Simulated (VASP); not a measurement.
Wanted: the native input for a VASP 6.6.1 run.

| Quantity | Value |
| --- | --- |
| Task | relaxation of shape and atoms at fixed volume |
| Functional | LDA |
| Potentials or basis | VASP PAW LDA potentials, release 64 (Fe, Si) |
| Cutoff | 600 eV |
| k mesh | 16 × 16 × 8 |
| Occupations | fermi-dirac, width 0.15 eV |
| Spin | no spin polarisation |
| Dipole correction | no |
| Further INCAR settings | ALGO = Normal; EDIFF = 1e-07; IBRION = 2; EDIFFG = -0.001; NSW = 80; ISIF = 4 |

The structure of FeSi2 lies in POSCAR:

```
FeSi2
1.0
    2.6796891862      0.0000000000      0.0000000000
    0.0000000000      2.6796891862      0.0000000000
    0.0000000000      0.0000000000      5.0989848477
Fe Si
1 2
Direct
    0.0000000000      0.0000000000      0.0000000000
    0.5000000000      0.5000000000      0.2710623481
    0.5000000000      0.5000000000      0.7289376519
```

These files were run (other wordings do the same):

INCAR

```
SYSTEM = FeSi2
PREC = Accurate ; ENCUT = 600
EDIFF = 1E-7 ; ISMEAR = -1
SIGMA = 0.15 ; LREAL = .False.
LASPH = .True. ; NELM = 80
ALGO = Normal ; ISIF = 4
LWAVE = .False. ; LCHARG = .False.
IBRION = 2 ; NSW = 80
EDIFFG = -0.001
```

KPOINTS

```
regular mesh
0
Gamma
  16 16 8
  0 0 0
```

Potentials or basis: VASP PAW LDA potentials, release 64 (Fe, Si).

Command:

```bash
$ cat potpaw_LDA.64/Fe/POTCAR potpaw_LDA.64/Si/POTCAR > POTCAR
$ mpirun -np 1 vasp_std > vasp.out
```

It gave:

```
Energy gained by relaxing : 0.1 meV/atom
Ionic steps               : 5
Pressure after relaxing   : -3.3 GPa
Band gap on the k mesh    : zero (bands 8 and 9 overlap by 0.30 eV)
```

Caveat: the run has no spin polarisation.

It took 2.9 min on 1 thread of Intel(R) Xeon(R) Platinum 8488C (Sapphire Rapids), on a shared host, peak memory 0.25 GiB.
